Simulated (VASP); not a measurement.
Write the native input for VASP 6.6.1 that does the following.

```
Task                   : single point
Functional             : PBE
Potentials or basis    : VASP PAW PBE potentials, release 64 (Al)
Cutoff                 : 520 eV
k mesh                 : 2 × 2 × 1
Occupations            : gaussian, width 0.1 eV
Spin                   : no spin polarisation
Dipole correction      : no
Further INCAR settings : LREAL = Auto; ALGO = Normal; EDIFF = 1e-06; NBANDS = 62
```

The structure of Al lies in POSCAR:

```
Al
1.0
    8.5913470000      0.0000000000      0.0000000000
    0.0000000000      8.5913470000      0.0000000000
    0.0000000000      0.0000000000     17.0500000000
Al
28
Direct
    0.0000000000      0.0000000000      0.0586510264
    0.3333332945      0.0000000000      0.0586510264
    0.6666667055      0.0000000000      0.0586510264
    0.0000000000      0.3333332945      0.0586510264
    0.3333332945      0.3333332945      0.0586510264
    0.6666667055      0.3333332945      0.0586510264
    0.0000000000      0.6666667055      0.0586510264
    0.3333332945      0.6666667055      0.0586510264
    0.6666667055      0.6666667055      0.0586510264
    0.1678018592      0.1666900429      0.1795114370
    0.4989780997      0.1667288028      0.1794400587
    0.8337855519      0.1667787368      0.1927250440
    0.1679389739      0.5011098958      0.1770354839
    0.4991189391      0.5011016317      0.1770930792
    0.8334771020      0.5010876641      0.1794943109
    0.1679266360      0.8323321128      0.1770599413
    0.4991075323      0.8323166321      0.1770947801
    0.8335156292      0.8322769410      0.1794739003
    0.0194907737     -0.0189077452      0.3032750733
    0.3341081439      0.0005355388      0.3010683284
    0.6488332970     -0.0181267268      0.3027821114
    0.0196928375      0.3526924241      0.3034058065
    0.3340962715      0.3321384877      0.3010582405
    0.6486241331      0.3519155960      0.3029061584
   -0.0020200558      0.6668726103      0.3010757185
    0.3326781004      0.6664829159      0.2969930205
    0.6661929730      0.6668832024      0.3011159531
    0.8342843096      0.1669342421      0.3854658065
```

These files were run (other wordings do the same):

INCAR

```
ALGO     = Normal         # electronic algorithm
EDIFF    = 1E-6           # SCF threshold, eV
ENCUT    = 520            # plane-wave cutoff, eV
GGA      = PE             # functional
ISIF     = 2              # what is computed and relaxed
ISMEAR   = 0              # smearing method
LASPH    = T              # aspherical terms in the spheres
LCHARG   = F              # write CHGCAR
LREAL    = Auto         
LWAVE    = F              # write WAVECAR
NBANDS   = 62             # bands
NELM     = 80             # most SCF steps
PREC     = Accurate       # precision mode
SIGMA    = 0.1            # smearing width, eV
```

KPOINTS

```
k-points
0
Gamma
  2 2 1
```

Potentials or basis: VASP PAW PBE potentials, release 64 (Al).

Command:

```bash
$ cat potpaw_PBE.64/Al/POTCAR > POTCAR
$ mpirun -np 1 vasp_std > vasp.out
```

Results of the run:

```
Largest force          : 0.191 eV/Å
Band gap on the k mesh : zero (bands 42 and 43 overlap by 0.21 eV)
```

Caveat: the k points lie up to 0.37 Å⁻¹ apart; there is no dipole correction, which matters where the two faces differ.

Wall time 20 min on 1 thread of Intel Xeon 8259CL, with other jobs on the host, peak memory 1 GiB.
